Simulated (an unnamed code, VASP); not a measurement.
## C: VASP beside the unnamed code

```
CELL_PARAMETERS angstrom
0.00000 2.12700 3.34800
1.22800 0.00000 3.34800
1.22800 2.12700 0.00000
ATOMIC_POSITIONS crystal
C 0.04056 0.78023 0.39252
C 0.83333 0.16667 0.83333
```

Alike in both runs: task single point; functional r2SCAN; k mesh 14 × 14 × 14; occupations gaussian, width 0.05 eV; no spin polarisation.

```csv
,VASP,unnamed code
version,VASP 6.6.1,unnamed code
potentials or method,"VASP PAW PBE potentials, release 64 (C)","scalar-relativistic, plane waves, PAW"
plane-wave cutoff (eV),520,500
valence electrons in the cell,8,8
```

```tsv
	VASP	unnamed code	unnamed code less VASP
gap on the k mesh at the Fermi level (eV)	none	none	-
pressure (GPa)	10.1	9.5	-0.57
traceless stress, the component that is largest in VASP (GPa)	43.65	43.15	-0.491
rms of the force components (eV/Å)	5.886	5.858	-0.0277
```

VASP's potentials were made for PBE, not for r2SCAN. Atom by atom the forces differ by 0.074 eV/Å (rms over components). A gap of «none» marks a metal or a gap that the smearing closes. The functional is the same, so the differences come from potentials, cutoffs and numerics.

Run times:

- unnamed code: 69 s of wall time on 1 thread of an Intel Xeon at 2.5 GHz (Skylake/Cascade Lake), started by `dft run input.yaml --threads 1 --pin off --max-ram 2560MiB --backend cpu --events-out ev --progress --plain --runs-dir out`.

Each run was timed once on a shared host, so it is rough. A time includes anything else that the run computed. The unnamed code was a development build. These times show the scale of the cost.
